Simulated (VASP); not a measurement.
# Cr (Im-3m) in VASP: a series of runs

Runs on Cr. Level: PBEsol. Tasks: relaxation of cell and atoms.

Everything below comes from runs of VASP 6.6.1. Logs are shortened: lines on timing, memory, paths and dates and some standing lists are left out, and cuts for length are marked.

**1. The cell of the first run**

Symmetry: Im-3m, No. 229, cubic system. Conventional cell: a = 2.622 Å, b = 2.622 Å, c = 2.622 Å, α = 90.00°, β = 90.00°, γ = 90.00°. Within 3.0 Å of Cr (site symmetry m-3m) lie 14 Cr at 2.27 to 2.62 Å.

**2. Relaxation of cell and atoms, PBEsol, target pressure 90 GPa, at which the enthalpy is minimised**

File INCAR:

```
SYSTEM = Cr
PREC = Accurate
ENCUT = 600
EDIFF = 1E-7
ISMEAR = 0
SIGMA = 0.1
LREAL = .False.
LASPH = .True.
NELM = 100
ALGO = Normal
ISIF = 3
LWAVE = .False.
LCHARG = .False.
GGA = PS
IBRION = 2
NSW = 70
EDIFFG = -0.008
PSTRESS = 900.0
```

File KPOINTS:

```
Automatic mesh
0
Gamma
  22 22 22
  0 0 0
```

File POSCAR:

```
Cr
1.0
   -1.3108223426      1.3108223426      1.3108223426
    1.3108223426     -1.3108223426      1.3108223426
    1.3108223426      1.3108223426     -1.3108223426
Cr
1
Direct
    0.0000000000      0.0000000000      0.0000000000
```

Potentials or basis: VASP PAW PBE potentials, release 64 (Cr_pv).

Started as:

```
$ cat potpaw_PBE.64/Cr_pv/POTCAR > POTCAR
$ mpirun -np 1 vasp_std > vasp.out
```

OUTCAR:

```text
SYSTEM = Cr
   PREC = Accurate
   ENCUT = 600
   EDIFF = 1E-7
   ISMEAR = 0
   LREAL = .False.
   LASPH = .True.
   NELM = 100
   ISIF = 3
   GGA = PS
   IBRION = 2
   NSW = 70
   EDIFFG = -0.008
   PSTRESS = 900.0

 ion  position               nearest neighbor table
   1  0.000  0.000  0.000-

  LATTYP: Found a body centered cubic cell.
 ALAT       =     2.6216446852

  Lattice vectors:

 A1 = (  -1.3108223426,   1.3108223426,   1.3108223426)
 A2 = (   1.3108223426,  -1.3108223426,   1.3108223426)
 A3 = (   1.3108223426,   1.3108223426,  -1.3108223426)

Analysis of symmetry for initial positions (statically):
=====================================================================
 Subroutine PRICEL returns:
 Original cell was already a primitive cell.

 Routine SETGRP: Setting up the symmetry group for a
 body centered cubic supercell.

 Subroutine GETGRP returns: Found 48 space group operations
 (whereof 48 operations were pure point group operations)
 out of a pool of 48 trial point group operations.

The static configuration has the point symmetry O_h .

Analysis of symmetry for dynamics (positions and initial velocities):
=====================================================================
 Subroutine PRICEL returns:
 Original cell was already a primitive cell.

 Routine SETGRP: Setting up the symmetry group for a
 body centered cubic supercell.

 Subroutine GETGRP returns: Found 48 space group operations
 (whereof 48 operations were pure point group operations)
 out of a pool of 48 trial point group operations.

The dynamic configuration has the point symmetry O_h .

 Subroutine INISYM returns: Found 48 space group operations
 (whereof 48 operations are pure point group operations),
 and found     1 'primitive' translations

----------------------------------------------------------------------------------------

                                     Primitive cell

  volume of cell :       9.0093

  direct lattice vectors                    reciprocal lattice vectors
    -1.310822343  1.310822343  1.310822343     0.000000000  0.381439943  0.381439943
     1.310822343 -1.310822343  1.310822343     0.381439943  0.000000000  0.381439943
     1.310822343  1.310822343 -1.310822343     0.381439943  0.381439943  0.000000000

  length of vectors
     2.270410897  2.270410897  2.270410897     0.539437541  0.539437541  0.539437541

  position of ions in fractional coordinates (direct lattice)
     0.000000000  0.000000000  0.000000000

  ion indices of the primitive-cell ions
   primitive index   ion index
                 1           1

----------------------------------------------------------------------------------------

 KPOINTS: Automatic mesh

Automatic generation of k-mesh.
 Grid dimensions read from file:
 generate k-points for:   22   22   22

 Generating k-lattice:

  Cartesian coordinates                     Fractional coordinates (reciprocal lattice)
     0.000000000  0.017338179  0.017338179     0.045454545  0.000000000  0.000000000
     0.017338179  0.000000000  0.017338179     0.000000000  0.045454545  0.000000000
     0.017338179  0.017338179  0.000000000     0.000000000  0.000000000  0.045454545

  Length of vectors
     0.024519888  0.024519888  0.024519888

  Shift w.r.t. Gamma in fractional coordinates (k-lattice)
     0.000000000  0.000000000  0.000000000

 Subroutine IBZKPT returns following result:
 ===========================================

 Found    328 irreducible k-points:

 Following reciprocal coordinates:
            Coordinates               Weight
  0.000000  0.000000  0.000000      1.000000
  0.045455  0.000000  0.000000     12.000000
  0.090909  0.000000  0.000000     12.000000
  0.136364  0.000000  0.000000     12.000000
  0.181818  0.000000  0.000000     12.000000
  0.227273  0.000000  0.000000     12.000000
[... 16 lines left out ...]
  0.090909  0.090909  0.000000     24.000000
  0.136364  0.090909 -0.000000     48.000000
 [... further k-points ...]
   k-points           NKPTS =    328   k-points in BZ     NKDIM =    328   number of bands    NBANDS=     10
   number of dos      NEDOS =    301   number of ions     NIONS =      1
   total plane-waves  NPLWV =   5832
   dimension x,y,z NGX =    18 NGY =   18 NGZ =   18
   dimension x,y,z NGXF=    36 NGYF=   36 NGZF=   36
   ions per type =               1
   NGX,Y,Z   is equivalent  to a cutoff of  13.18, 13.18, 13.18 a.u.
   NGXF,Y,Z  is equivalent  to a cutoff of  26.36, 26.36, 26.36 a.u.
 SYSTEM =  Cr
   PREC   = accura    normal or accurate (medium, high low for compatibility)
   ISTART =      0    job   : 0-new  1-cont  2-samecut
   ICHARG =      2    charge: 1-file 2-atom 10-const
   ISPIN  =      1    spin polarized calculation?
   LNONCOLLINEAR =      F non collinear calculations
   LSORBIT =      F    spin-orbit coupling
   LASPH  =      T    aspherical Exc in radial PAW
   ENCUT  =  600.0 eV  44.10 Ry    6.64 a.u.   4.53  4.53  4.53*2*pi/ulx,y,z
   NELM   =    100;   NELMIN=  2; NELMDL= -5     # of ELM steps
   EDIFF  = 0.1E-06   stopping-criterion for ELM
   LREAL  =      F    real-space projection
   EDIFFG = -.8E-02   stopping-criterion for IOM
   NSW    =     70    number of steps for IOM
   IBRION =      2    ionic relax: 0-MD 1-quasi-New 2-CG
   NFREE  =      1    steps in history (QN), initial steepest desc. (CG)
   ISIF   =      3    stress and relaxation
   ISYM   =      2    0-nonsym 1-usesym 2-fastsym
   POTIM  = 0.5000    time-step for ionic-motion
   TEBEG  =    0.0;   TEEND  =   0.0 temperature during run
   PSTRESS=  900.0 pullay stress
   NELECT =      12.0000    total number of electrons
   NUPDOWN=      -1.0000    fix difference up-down
   EMIN   =  10.00;   EMAX   =-10.00  energy-range for DOS
   EFERMI =   0.00;   METHOD = LEGACY
   ISMEAR =     0;   SIGMA  =   0.10  broadening in eV -4-tet -1-fermi 0-gaus
   EFERMI_NEDOS =   21; number of points for ismear=-14 and -15
   IALGO  =     38    algorithm
   IMIX   =      4    mixing-type and parameters
     AMIX     =   0.40;   BMIX     =  1.00
     AMIX_MAG =   1.60;   BMIX_MAG =  1.00
  volume/ion in A,a.u.               =       9.01        60.80
  Fermi-wavevector in a.u.,A,eV,Ry     =   1.801239  3.403849 44.143599  3.244463
  Thomas-Fermi vector in A             =   2.861802
   LORBIT       =      0    0 simple, 1 ext, 2 COOP (PROOUT), +10 PAW based schemes
   GGA     = PS    functional components
   LHFCALC =     F    Hartree Fock is set to
   AEXX    =    0.0000 exact exchange contribution
   IVDW    =     0    specifies the selected vdW correction
   LEPSILON=     F    determine dielectric tensor
   LRPA    =     F    only Hartree local field effects (RPA)
 conjugate gradient relaxation of ions
 non-spin polarized calculation
 Gauss-broadening in eV      SIGMA  =   0.10
  energy-cutoff  :      600.00
  volume of cell :        9.01
 maximum number of plane-waves:       321
   NGX =  9   NGY =  9   NGZ =  9

--------------------------------------- Ionic step        1  -------------------------------------------

 number of electron      12.0000001 magnetization

 Free energy of the ion-electron system (eV)
  ---------------------------------------------------
  ext. energy  EPLUGINS =         0.00000000
  ---------------------------------------------------
  free energy    TOTEN  =        -9.72902159 eV

  energy without entropy =       -9.72518997  energy(sigma->0) =       -9.72710578

------------------------ aborting loop because EDIFF is reached ----------------------------------------

  FORCE on cell =-STRESS in cart. coord.  units (eV):
  Direction    XX          YY          ZZ          XY          YZ          ZX
  --------------------------------------------------------------------------------------
  -------------------------------------------------------------------------------------
  Total        5.2207750      5.2207750      5.2207750     -0.0000000      0.0000000      0.0000000
  in kB      928.4404648    928.4404648    928.4404648     -0.0000000      0.0000000      0.0000000
  external PRESSURE =      28.4404648 kB  Pullay stress =     900.0000000 kB

 VOLUME and BASIS-vectors are now :
 -----------------------------------------------------------------------------
  energy-cutoff  :      600.00
  volume of cell :        9.01
      direct lattice vectors                 reciprocal lattice vectors
    -1.310822343  1.310822343  1.310822343     0.000000000  0.381439943  0.381439943
     1.310822343 -1.310822343  1.310822343     0.381439943  0.000000000  0.381439943
     1.310822343  1.310822343 -1.310822343     0.381439943  0.381439943  0.000000000
[... 44 lines left out ...]
  FREE ENERGIE OF THE ION-ELECTRON SYSTEM (eV)
  ---------------------------------------------------
  free  energy   TOTEN  =        -9.8414963954 eV

  energy  without entropy=       -9.8374506855  energy(sigma->0) =       -9.83947354

  enthalpy is  TOTEN    =        -4.6626039831 eV   P V=        5.1788924123

--------------------------------------- Ionic step        3  -------------------------------------------

 number of electron      12.0000003 magnetization

 Free energy of the ion-electron system (eV)
  ---------------------------------------------------
  ext. energy  EPLUGINS =         0.00000000
  ---------------------------------------------------
  free energy    TOTEN  =        -9.75264736 eV

  energy without entropy =       -9.74876350  energy(sigma->0) =       -9.75070543

 E-fermi :  14.7407     XC(G=0): -15.3271

 val. band max:       14.7372202302   @ k =   0.4091   0.0909   0.0909
 cond. band min:      14.7413996768   @ k =   0.3636   0.0909   0.0455
 fundamental gap:      0.0041794466
 Fermi energy:        14.7406547412

 k-point     1 :       0.0000    0.0000    0.0000
  band No.  band energies     occupation
      1     -27.4481      2.00000
      2     -27.4481      2.00000
      3     -27.4481      2.00000
      4       6.0906      2.00000
      5      13.4103      2.00000
      6      13.4103      2.00000
      7      13.4103      2.00000
      8      16.1935      0.00000
      9      16.1935      0.00000
     10      22.0049      0.00000

 k-point     2 :       0.0455    0.0000    0.0000
  band No.  band energies     occupation
      1     -27.4909      2.00000
      2     -27.4604      2.00000
      3     -27.4486      2.00000
      4       6.2060      2.00000
      5      13.3584      2.00000
      6      13.4022      2.00000
      7      13.4972      2.00000
      8      16.1304      0.00000
      9      16.1966      0.00000
     10      22.0049      0.00000
[... 274 lines left out ...]
 k-point    24 :       0.1364    0.0909   -0.0000
  band No.  band energies     occupation
      1     -28.1345      2.00000
      2     -27.6191      2.00000
      3     -27.5024      2.00000
      4       8.0062      2.00000
      5      12.7015      2.00000
      6      12.8858      2.00000
      7      15.0766      0.00000
      8      15.5349      0.00000
      9      16.3992      0.00000
     10      22.0050      0.00000

 [... further k-points ...]

------------------------ aborting loop because EDIFF is reached ----------------------------------------

  FORCE on cell =-STRESS in cart. coord.  units (eV):
  Direction    XX          YY          ZZ          XY          YZ          ZX
  --------------------------------------------------------------------------------------
  -------------------------------------------------------------------------------------
  Total        5.0828773      5.0828773      5.0828773      0.0000000      0.0000000      0.0000000
  in kB      899.7808713    899.7808713    899.7808713      0.0000000      0.0000000      0.0000000
  external PRESSURE =      -0.2191287 kB  Pullay stress =     900.0000000 kB

 VOLUME and BASIS-vectors are now :
 -----------------------------------------------------------------------------
  energy-cutoff  :      600.00
  volume of cell :        9.05
      direct lattice vectors                 reciprocal lattice vectors
    -1.312827965  1.312827965  1.312827965     0.000000000  0.380857213  0.380857213
     1.312827965 -1.312827965  1.312827965     0.380857213  0.000000000  0.380857213
     1.312827965  1.312827965 -1.312827965     0.380857213  0.380857213  0.000000000

 POSITION                                       TOTAL-FORCE (eV/Angst)
 -----------------------------------------------------------------------------------
      0.00000      0.00000      0.00000         0.000000      0.000000      0.000000
 -----------------------------------------------------------------------------------
    total drift:                                0.000000      0.000000      0.000000

  FREE ENERGIE OF THE ION-ELECTRON SYSTEM (eV)
  ---------------------------------------------------
  free  energy   TOTEN  =        -9.7526473618 eV

  energy  without entropy=       -9.7487635046  energy(sigma->0) =       -9.75070543

  enthalpy is  TOTEN    =        -4.6685322359 eV   P V=        5.0841151260

 reached required accuracy - stopping structural energy minimisation
```

It took 58 s on 1 thread of Intel Xeon Platinum 8375C at 2.90GHz (Ice Lake), shared host; peak memory 0.15 GiB.

Results:

```yaml
Free_energy: -9.7526 eV
Relaxed_volume: 9.05 Å³/atom
Relaxed_cell: a = 2.274 Å, b = 2.274 Å, c = 2.274 Å, α = 109.47°, β = 109.47°, γ = 109.47°
Space_group_after_relaxing_to_0.1_Å: Im-3m (No. 229)
Energy_change_on_relaxing_the_run_minimises_the_enthalpy: -23.6 meV/atom
Ionic_steps: 3
Pressure_after_relaxing: 90.0 GPa
Band_gap_on_the_k_mesh: zero (bands 6 and 7 overlap by 4.75 eV)
```

The path:
```csv
step,energy change (eV),largest force (eV/Å),pressure (GPa),volume (Å³)
1,0.0000,0.0000,92.84,9.01
2,-0.1125,0.0000,78.93,9.22
3,-0.0236,0.0000,89.98,9.05
```

Final structure:
```yaml
crystal:
  lattice:
    - [-1.31283, 1.31283, 1.31283]
    - [1.31283, -1.31283, 1.31283]
    - [1.31283, 1.31283, -1.31283]
  atoms:
    - { symbol: Cr, position: [0.00000, 0.00000, 0.00000] }
```

Caveat: the cell is relaxed towards a set pressure, so the run minimises the enthalpy, not the energy; the PAW data sets were made with another functional, which shifts forces and pressure a little; the run has no spin polarisation.

**3. Relaxation of cell and atoms, PBEsol, target pressure 50 GPa, at which the enthalpy is minimised**

This run uses another cell than the first one, of 9.72 Å³/atom.

File INCAR:

```
  PREC = Accurate
  ENCUT = 600
  EDIFF = 1E-7
  ISMEAR = 0
  SIGMA = 0.1
  LREAL = F
  LASPH = T
  NELM = 80
  ALGO = Fast
  ISIF = 3
  LWAVE = F
  LCHARG = F
  GGA = PS
  IBRION = 2
  NSW = 70
  EDIFFG = -0.008
  PSTRESS = 500.0
```

File KPOINTS:

```
regular mesh
0
Gamma
  22 22 22
```

File POSCAR:

```
Cr
1.0
   -1.3443419377      1.3443419377      1.3443419377
    1.3443419377     -1.3443419377      1.3443419377
    1.3443419377      1.3443419377     -1.3443419377
Cr
1
Direct
    0.0000000000      0.0000000000      0.0000000000
```

Potentials or basis: VASP PAW PBE potentials, release 64 (Cr_pv).

Started as:

```
$ cat potpaw_PBE.64/Cr_pv/POTCAR > POTCAR
$ mpirun -np 1 vasp_std > vasp.out
```

It took 70 s on 1 thread of Intel Xeon Platinum 8375C at 2.90GHz (Ice Lake), shared host; peak memory 0.17 GiB.

The run converged. Its results:

- Free energy: -10.0487 eV
- Relaxed volume: 9.74 Å³/atom
- Relaxed cell: a = 2.330 Å, b = 2.330 Å, c = 2.330 Å, α = 109.47°, β = 109.47°, γ = 109.47°
- Space group after relaxing (to 0.1 Å): Im-3m (No. 229)
- Energy change on relaxing (the run minimises the enthalpy): -6.1 meV/atom
- Ionic steps: 3
- Pressure after relaxing: 50.1 GPa
- Band gap on the k mesh: zero (bands 6 and 7 overlap by 4.29 eV)

Step by step:
```
step  energy change (eV)  largest force (eV/Å)  pressure (GPa)  volume (Å³)
   1              0.0000                0.0000           50.96         9.72
   2             -0.0251                0.0000           46.97         9.80
   3             -0.0061                0.0000           50.06         9.74
```

Final structure:
```cif
data_structure
_symmetry_space_group_name_H-M 'P 1'
_symmetry_Int_Tables_number 1
_cell_length_a 2.3300
_cell_length_b 2.3300
_cell_length_c 2.3300
_cell_angle_alpha 109.471
_cell_angle_beta 109.471
_cell_angle_gamma 109.471
_cell_volume 9.74
loop_
_atom_site_label
_atom_site_type_symbol
_atom_site_fract_x
_atom_site_fract_y
_atom_site_fract_z
_atom_site_occupancy
Cr1 Cr 0.00000 0.00000 0.00000 1
```

Levels at points of the mesh, in eV from the Fermi level:
| k point | band 4 | band 5 | band 6 | band 7 | band 8 | band 9 |
| --- | --- | --- | --- | --- | --- | --- |
| (0.00, 0.00, 0.00) | -8.45 | -1.18 | -1.18 | -1.18 | 1.35 | 1.35 |
| (0.50, 0.00, 0.00) | -5.41 | -3.16 | 1.41 | 1.66 | 1.82 | 3.62 |
| (0.50, 0.50, 0.50) | -5.56 | -5.56 | 3.11 | 3.11 | 3.11 | 7.20 |

Caveat: the cell is relaxed towards a set pressure, so the run minimises the enthalpy, not the energy; the PAW data sets were made with another functional, which shifts forces and pressure a little; the run has no spin polarisation. Spin polarisation is off, so any magnetic state and its effect on volume and gap are missing.
